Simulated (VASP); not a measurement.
# Mg3Si4H2O12 (P-1) in VASP: single point with LDA

Aim: the single point of Mg3Si4H2O12 with LDA.

Everything below comes from runs of VASP 6.6.1. Logs are shortened: lines on timing, memory, paths and dates and some standing lists are left out, and cuts for length are marked.

## 1. The cell of the first run

The typed cell holds 21 atoms: a = 5.244 Å, b = 5.244 Å, c = 9.260 Å, α = 84.20°, β = 80.00°, γ = 60.14°.

## 2. Single point, LDA

File INCAR:

```
PREC = Accurate
ENCUT = 520
EDIFF = 1E-7
ISMEAR = 0
SIGMA = 0.02
LREAL = Auto
LASPH = T
NELM = 100
ALGO = Normal
ISIF = 2
LWAVE = F
LCHARG = F
GGA = CA
NBANDS = 64
```

File KPOINTS:

```
regular mesh
0
Gamma
  6 6 4
```

File POSCAR:

```
Mg3Si4H2O12
1.0
    5.2440310570     -0.0025472667      0.0546956903
    2.6125337721      4.5466979484      0.0464653136
    1.5127282786      0.1159602769      9.1350669604
Mg Si H O
3 4 2 12
Direct
    0.0000000000      0.0000000000      0.0000000000
    0.3324406690      0.3338457260      0.9999004721
    0.6675593310      0.6661542740      0.0000995279
    0.2483176036      0.9891876420      0.2955585440
    0.7516823964      0.0108123580      0.7044414560
    0.5812432566      0.3224667342      0.2956023659
    0.4187567434      0.6775332658      0.7043976341
    0.9356553685      0.6611475356      0.2208074704
    0.0643446315      0.3388524644      0.7791925296
    0.6319018241      0.3288185304      0.1182170160
    0.3680981759      0.6711814696      0.8817829840
    0.9672471685      0.6627661737      0.1141760905
    0.0327528315      0.3372338263      0.8858239095
    0.2998802617      0.9956030251      0.1182025652
    0.7001197383      0.0043969749      0.8817974348
    0.8976576291      0.1166486507      0.3545415038
    0.1023423709      0.8833513493      0.6454584962
    0.3613162555      0.1895831608      0.3563329202
    0.6386837445      0.8104168392      0.6436670798
    0.4345831315      0.6538583533      0.3548744110
    0.5654168685      0.3461416467      0.6451255890
```

Potentials or basis: VASP PAW LDA potentials, release 64 (Mg, Si, H, O).

Launch:

```bash
$ cat potpaw_LDA.64/Mg/POTCAR potpaw_LDA.64/Si/POTCAR potpaw_LDA.64/H/POTCAR potpaw_LDA.64/O/POTCAR > POTCAR
$ mpirun -np 1 vasp_std > vasp.out
```

OUTCAR:

```text
PREC = Accurate
   ENCUT = 520
   EDIFF = 1E-7
   ISMEAR = 0
   LREAL = Auto
   LASPH = T
   NELM = 100
   ISIF = 2
   GGA = CA

 ion  position               nearest neighbor table
   1  0.000  0.000  0.000-  12 2.03  13 2.03  14 2.06  15 2.06  10 2.06  11 2.06   2 3.02   3 3.02
                             3 3.03   2 3.03   3 3.04   2 3.04   4 3.21   5 3.21   6 3.21   7 3.21
   2  0.332  0.334  1.000-  13 2.03  12 2.03  10 2.05  14 2.05  11 2.06  15 2.06   1 3.02   3 3.02
                             3 3.03   1 3.03   1 3.04   3 3.04   7 3.21   5 3.21   4 3.21   6 3.21
   3  0.668  0.666  0.000-  12 2.03  13 2.03  11 2.05  15 2.05  10 2.06  14 2.06   1 3.02   2 3.02
                             2 3.03   1 3.03   1 3.04   2 3.04   6 3.21   4 3.21   5 3.21   7 3.21
   4  0.248  0.989  0.296-  14 1.62  18 1.62  16 1.62  20 1.62   6 3.02   6 3.03   6 3.03   1 3.21
                             3 3.21   2 3.21
   5  0.752  0.011  0.704-  15 1.62  19 1.62  17 1.62  21 1.62   7 3.02   7 3.03   7 3.03   1 3.21
                             2 3.21   3 3.21
   6  0.581  0.322  0.296-  10 1.62  18 1.62  20 1.62  16 1.62   4 3.02   4 3.03   4 3.03   1 3.21
                             3 3.21   2 3.21
   7  0.419  0.678  0.704-  11 1.62  19 1.62  21 1.62  17 1.62   5 3.02   5 3.03   5 3.03   1 3.21
                             2 3.21   3 3.21
   8  0.936  0.661  0.221-  12 0.97
   9  0.064  0.339  0.779-  13 0.97
  10  0.632  0.329  0.118-   6 1.62   2 2.05   3 2.06   1 2.06
  11  0.368  0.671  0.882-   7 1.62   3 2.05   2 2.06   1 2.06
  12  0.967  0.663  0.114-   8 0.97   3 2.03   1 2.03   2 2.03
  13  0.033  0.337  0.886-   9 0.97   2 2.03   1 2.03   3 2.03
  14  0.300  0.996  0.118-   4 1.62   2 2.05   1 2.06   3 2.06
  15  0.700  0.004  0.882-   5 1.62   3 2.05   1 2.06   2 2.06
  16  0.898  0.117  0.355-   4 1.62   6 1.62
  17  0.102  0.883  0.645-   5 1.62   7 1.62
  18  0.361  0.190  0.356-   4 1.62   6 1.62
  19  0.639  0.810  0.644-   5 1.62   7 1.62
  20  0.435  0.654  0.355-   6 1.62   4 1.62
  21  0.565  0.346  0.645-   7 1.62   5 1.62

  Warning from LATTYP: Got some problem with cell dimensions!
  Tried to take original basis but could not verify dimensions!
  LATTYP: Found a triclinic cell.
 ALAT       =    13.8663645365
 B/A-ratio  =     1.0065630814
 C/A-ratio  =     0.9179955708
 COS(alpha) =     0.0009298710
 COS(beta)  =     0.6550714359
 COS(gamma) =     0.7510010172

  Lattice vectors:

 A1 = (  13.1005958861,   4.5416034150,   0.1558566942)
 A2 = (   9.3692931077,   4.6601109586,   9.2362279643)
 A3 = (   8.9753338354,  -0.1210548103,  -9.0256755798)

Analysis of symmetry for initial positions (statically):
=====================================================================
 Subroutine PRICEL returns:
 Original cell was already a primitive cell.

 Routine SETGRP: Setting up the symmetry group for a
 triclinic supercell.

 Subroutine GETGRP returns: Found  2 space group operations
 (whereof  2 operations were pure point group operations)
 out of a pool of  2 trial point group operations.

The static configuration has the point symmetry S_2 .

Analysis of symmetry for dynamics (positions and initial velocities):
=====================================================================
 Subroutine PRICEL returns:
 Original cell was already a primitive cell.

 Routine SETGRP: Setting up the symmetry group for a
 triclinic supercell.

 Subroutine GETGRP returns: Found  2 space group operations
 (whereof  2 operations were pure point group operations)
 out of a pool of  2 trial point group operations.

The dynamic configuration has the point symmetry S_2 .

 Subroutine INISYM returns: Found  2 space group operations
 (whereof  2 operations are pure point group operations),
 and found     1 'primitive' translations

----------------------------------------------------------------------------------------

                                     Primitive cell

  volume of cell :     217.4804

  direct lattice vectors                    reciprocal lattice vectors
     5.244031057 -0.002547267  0.054695690     0.190955177 -0.109413929 -0.030232469
     2.612533772  4.546697948  0.046465314     0.000136159  0.219890355 -0.002813829
     1.512728279  0.115960277  9.135066960    -0.001144026 -0.000463358  0.109663600

  length of vectors
     5.244316908  5.244039852  9.260196650     0.222147000  0.219908400  0.109670546

  position of ions in fractional coordinates (direct lattice)
     0.000000000  0.000000000  0.000000000
     0.332440669  0.333845726  0.999900472
     0.667559331  0.666154274  0.000099528
     0.248317604  0.989187642  0.295558544
     0.751682396  0.010812358  0.704441456
     0.581243257  0.322466734  0.295602366
[... 13 lines left out ...]
     0.434583131  0.653858353  0.354874411
     0.565416869  0.346141647  0.645125589

  ion indices of the primitive-cell ions
   primitive index   ion index
                 1           1
                 2           2
                 3           3
                 4           4
                 5           5
                 6           6
[... 13 lines left out ...]
                20          20
                21          21

----------------------------------------------------------------------------------------

 KPOINTS: regular mesh

Automatic generation of k-mesh.
 Grid dimensions read from file:
 generate k-points for:    6    6    4

 Generating k-lattice:

  Cartesian coordinates                     Fractional coordinates (reciprocal lattice)
     0.031825863 -0.018235655 -0.005038745     0.166666667  0.000000000 -0.000000000
     0.000022693  0.036648392 -0.000468972     0.000000000  0.166666667  0.000000000
    -0.000286006 -0.000115839  0.027415900     0.000000000 -0.000000000  0.250000000

  Length of vectors
     0.037024500  0.036651400  0.027417637

  Shift w.r.t. Gamma in fractional coordinates (k-lattice)
     0.000000000  0.000000000  0.000000000

 Subroutine IBZKPT returns following result:
 ===========================================

 Found     76 irreducible k-points:

 Following reciprocal coordinates:
            Coordinates               Weight
  0.000000  0.000000  0.000000      1.000000
  0.166667  0.000000  0.000000      2.000000
  0.333333  0.000000  0.000000      2.000000
  0.500000 -0.000000  0.000000      1.000000
 -0.000000  0.166667 -0.000000      2.000000
  0.166667  0.166667 -0.000000      2.000000
[... 16 lines left out ...]
  0.333333 -0.000000  0.250000      2.000000
  0.500000 -0.000000  0.250000      2.000000
 [... further k-points ...]
   k-points           NKPTS =     76   k-points in BZ     NKDIM =     76   number of bands    NBANDS=     64
   number of dos      NEDOS =    301   number of ions     NIONS =     21
   total plane-waves  NPLWV = 112000
   dimension x,y,z NGX =    40 NGY =   40 NGZ =   70
   dimension x,y,z NGXF=    80 NGYF=   80 NGZF=  140
   ions per type =               3   4   2  12
   NGX,Y,Z   is equivalent  to a cutoff of  12.68, 12.68, 12.57 a.u.
   NGXF,Y,Z  is equivalent  to a cutoff of  25.36, 25.36, 25.13 a.u.
 SYSTEM =  unknown system
   PREC   = accura    normal or accurate (medium, high low for compatibility)
   ISTART =      0    job   : 0-new  1-cont  2-samecut
   ICHARG =      2    charge: 1-file 2-atom 10-const
   ISPIN  =      1    spin polarized calculation?
   LNONCOLLINEAR =      F non collinear calculations
   LSORBIT =      F    spin-orbit coupling
   LASPH  =      T    aspherical Exc in radial PAW
   ENCUT  =  520.0 eV  38.22 Ry    6.18 a.u.   9.75  9.75 17.22*2*pi/ulx,y,z
   NELM   =    100;   NELMIN=  2; NELMDL= -5     # of ELM steps
   EDIFF  = 0.1E-06   stopping-criterion for ELM
   LREAL  =      T    real-space projection
   EDIFFG = 0.1E-05   stopping-criterion for IOM
   NSW    =      0    number of steps for IOM
   IBRION =     -1    ionic relax: 0-MD 1-quasi-New 2-CG
   NFREE  =      0    steps in history (QN), initial steepest desc. (CG)
   ISIF   =      2    stress and relaxation
   ISYM   =      2    0-nonsym 1-usesym 2-fastsym
   POTIM  = 0.5000    time-step for ionic-motion
   TEBEG  =    0.0;   TEEND  =   0.0 temperature during run
   PSTRESS=    0.0 pullay stress
   NELECT =      96.0000    total number of electrons
   NUPDOWN=      -1.0000    fix difference up-down
   EMIN   =  10.00;   EMAX   =-10.00  energy-range for DOS
   EFERMI =   0.00;   METHOD = LEGACY
   ISMEAR =     0;   SIGMA  =   0.02  broadening in eV -4-tet -1-fermi 0-gaus
   EFERMI_NEDOS =   21; number of points for ismear=-14 and -15
   IALGO  =     38    algorithm
   IMIX   =      4    mixing-type and parameters
     AMIX     =   0.40;   BMIX     =  1.00
     AMIX_MAG =   1.60;   BMIX_MAG =  1.00
  volume/ion in A,a.u.               =      10.36        69.89
  Fermi-wavevector in a.u.,A,eV,Ry     =   1.246499  2.355541 21.140181  1.553759
  Thomas-Fermi vector in A             =   2.380674
   LORBIT       =      0    0 simple, 1 ext, 2 COOP (PROOUT), +10 PAW based schemes
   GGA     = CA    functional components
   LHFCALC =     F    Hartree Fock is set to
   AEXX    =    0.0000 exact exchange contribution
   IVDW    =     0    specifies the selected vdW correction
   LEPSILON=     F    determine dielectric tensor
   LRPA    =     F    only Hartree local field effects (RPA)
 non-spin polarized calculation
 Gauss-broadening in eV      SIGMA  =   0.02
  energy-cutoff  :      520.00
  volume of cell :      217.48
 maximum number of plane-waves:      5888
   NGX = 19   NGY = 19   NGZ = 35

 number of electron      95.9999991 magnetization

 Free energy of the ion-electron system (eV)
  ---------------------------------------------------
  ext. energy  EPLUGINS =         0.00000000
  ---------------------------------------------------
  free energy    TOTEN  =      -161.50769667 eV

  energy without entropy =     -161.50769667  energy(sigma->0) =     -161.50769667

 E-fermi :   1.6357     XC(G=0): -10.4249

 val. band max:        1.4872734087   @ k =   0.0000   0.0000   0.0000
 cond. band min:       6.7733815750   @ k =   0.0000   0.0000   0.0000
 fundamental gap:      5.2861081663
 Fermi energy:         1.6357021736

 k-point     1 :       0.0000    0.0000    0.0000
  band No.  band energies     occupation
      1     -17.6281      2.00000
      2     -17.4320      2.00000
      3     -15.7528      2.00000
      4     -15.6973      2.00000
      5     -15.6934      2.00000
      6     -15.6825      2.00000
[... 52 lines left out ...]
     59      11.5038      0.00000
     60      11.6627      0.00000

 k-point     2 :       0.1667    0.0000    0.0000
  band No.  band energies     occupation
      1     -17.5444      2.00000
      2     -17.3555      2.00000
      3     -15.9011      2.00000
      4     -15.8406      2.00000
      5     -15.7128      2.00000
      6     -15.6909      2.00000
[... 52 lines left out ...]
     59      11.5333      0.00000
     60      11.6073      0.00000

 k-point     3 :       0.3333    0.0000    0.0000
  band No.  band energies     occupation
      1     -17.3155      2.00000
      2     -17.1501      2.00000
      3     -16.2979      2.00000
      4     -16.1982      2.00000
      5     -15.7030      2.00000
      6     -15.6785      2.00000
[... 1312 lines left out ...]
     59      11.7041      0.00000
     60      11.8952      0.00000

 k-point    24 :       0.5000   -0.0000    0.2500
  band No.  band energies     occupation
      1     -17.0920      2.00000
      2     -17.0000      2.00000
      3     -16.5475      2.00000
      4     -16.4612      2.00000
      5     -15.7081      2.00000
      6     -15.6760      2.00000
[... 52 lines left out ...]
     59      11.9190      0.00000
     60      12.2310      0.00000

 [... further k-points ...]

 [bands above 60 left out]

------------------------ aborting loop because EDIFF is reached ----------------------------------------

  FORCE on cell =-STRESS in cart. coord.  units (eV):
  Direction    XX          YY          ZZ          XY          YZ          ZX
  --------------------------------------------------------------------------------------
  -------------------------------------------------------------------------------------
  Total       -0.1046653     -0.1142323      0.3585935      0.0047326      0.0012589      0.0033558
  in kB       -0.7710690     -0.8415489      2.6417577      0.0348649      0.0092741      0.0247225
  external PRESSURE =       0.3430466 kB  Pullay stress =       0.0000000 kB

 VOLUME and BASIS-vectors are now :
 -----------------------------------------------------------------------------
  energy-cutoff  :      520.00
  volume of cell :      217.48
      direct lattice vectors                 reciprocal lattice vectors
     5.244031057 -0.002547267  0.054695690     0.190955177 -0.109413929 -0.030232469
     2.612533772  4.546697948  0.046465314     0.000136159  0.219890355 -0.002813829
     1.512728279  0.115960277  9.135066960    -0.001144026 -0.000463358  0.109663600

 POSITION                                       TOTAL-FORCE (eV/Angst)
 -----------------------------------------------------------------------------------
      0.00000      0.00000      0.00000         0.000000      0.000000      0.000000
      4.12809      1.63300      9.16785         0.000572     -0.000009     -0.000464
      5.24120      3.02711      0.06837        -0.000572      0.000009      0.000464
      4.33357      4.53118      2.75949        -0.004690     -0.001073      0.082392
      5.03572      0.12893      6.47674         0.004690      0.001073     -0.082392
      4.33768      1.49896      2.74712        -0.000639      0.002994      0.079902
[... 13 lines left out ...]
      4.52402      3.01294      3.29595         0.005370     -0.001768      0.003477
      4.84527      1.64717      5.94027        -0.005370      0.001768     -0.003477
 -----------------------------------------------------------------------------------
    total drift:                                0.000000      0.000000      0.000000

  FREE ENERGIE OF THE ION-ELECTRON SYSTEM (eV)
  ---------------------------------------------------
  free  energy   TOTEN  =      -161.5076966738 eV

  energy  without entropy=     -161.5076966738  energy(sigma->0) =     -161.50769667
```

Wall time 16 min (1 thread of Intel Xeon 6975P-C (Granite Rapids), shared host); peak memory 0.7 GiB.

What came out:

```
Free energy            : -161.5077 eV
Pressure               : 0.0 GPa
Largest force          : 0.186 eV/Å
Band gap on the k mesh : 5.29 eV
```

Forces in eV/Å, atoms in the order of the input:
```
Mg   0.000  0.000  0.000
Mg   0.001  0.000  0.000
Mg  -0.001  0.000  0.000
Si  -0.005 -0.001  0.082
Si   0.005  0.001 -0.082
Si  -0.001  0.003  0.080
Si   0.001 -0.003 -0.080
H   -0.002  0.001  0.184
H    0.002 -0.001 -0.184
O   -0.002  0.002 -0.140
O    0.002 -0.002  0.140
O    0.001 -0.003 -0.186
O   -0.001  0.003  0.186
O    0.003  0.000 -0.136
O   -0.003  0.000  0.136
O   -0.006 -0.003  0.001
O    0.006  0.003 -0.001
O   -0.006  0.008  0.007
O    0.006 -0.008 -0.007
O    0.005 -0.002  0.003
O   -0.005  0.002 -0.003
```

A k mesh can miss the band edges.
